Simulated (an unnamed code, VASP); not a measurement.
## One calculation of Mg5ZnS6, two programs

```xyz
12
Lattice="-0.0917 0.0375 6.4251 6.9446 0.1391 -0.0987 -3.3518 5.9830 0.0843" Properties=species:S:1:pos:R:3 pbc="T T T"
Mg   -2.4330    4.1632    0.2379
Mg    4.5803   -0.1483   -0.0540
Mg    1.2934    2.0719    0.2203
Mg   -0.1656    4.2586    3.3653
Mg    3.7532    1.9171    3.1619
Zn    0.1057    0.1587    3.2788
S    -2.2300    3.8640    2.4128
S     4.6977    0.2804    2.5368
S     1.2086    1.7675    2.4843
S    -0.1541    4.2145    5.5973
S    -0.1612    0.2061    5.2822
S     3.3891    1.9340    5.5361
```

Change from the starting cell: cell x1, atoms moved at random (sigma 0.15 Å) and cell strained at random (1.5 %), then relaxed without symmetry.

Alike in both runs: task relaxation of cell and atoms; functional PBE; k mesh 2 × 3 × 3; occupations gaussian, width 0.1 eV; no spin polarisation.

|  | VASP | unnamed code |
| --- | --- | --- |
| version | VASP 6.6.1 | unnamed code |
| potentials or method | VASP PAW PBE potentials, release 64 (Mg, Zn, S) | scalar-relativistic, plane waves, PAW |
| plane-wave cutoff (eV) | 600 | 420 |
| valence electrons in the cell | 58 | 98 |

```tsv
	VASP	unnamed code	unnamed code less VASP
gap on the k mesh at the Fermi level, each at its own relaxed structure (eV)	3.13	3.13	0.000
relaxed volume (Å³/atom)	22.59	22.61	+0.022
relaxed length of the cell vector where the two differ most in proportion (Å)	6.948	6.960	+0.0113
```

VASP's potentials hold 58 valence electrons a cell and the unnamed code's 98, so a difference there can come from the potentials and not from the codes.

The k mesh is coarse, so the values compare programs but aren't converged.

Run times:

- unnamed code: 13 s of wall time on 4 threads of an Intel Xeon 6975P-C (Granite Rapids), started by `dft run input.yaml --threads 4 --pin off --max-ram 8192MiB --backend cpu --events-out ev --progress --plain --runs-dir out`.

Each run was timed once on a shared host, so it is rough. The unnamed code's time covers its whole relaxation, of 6 steps. The unnamed code was a development build.
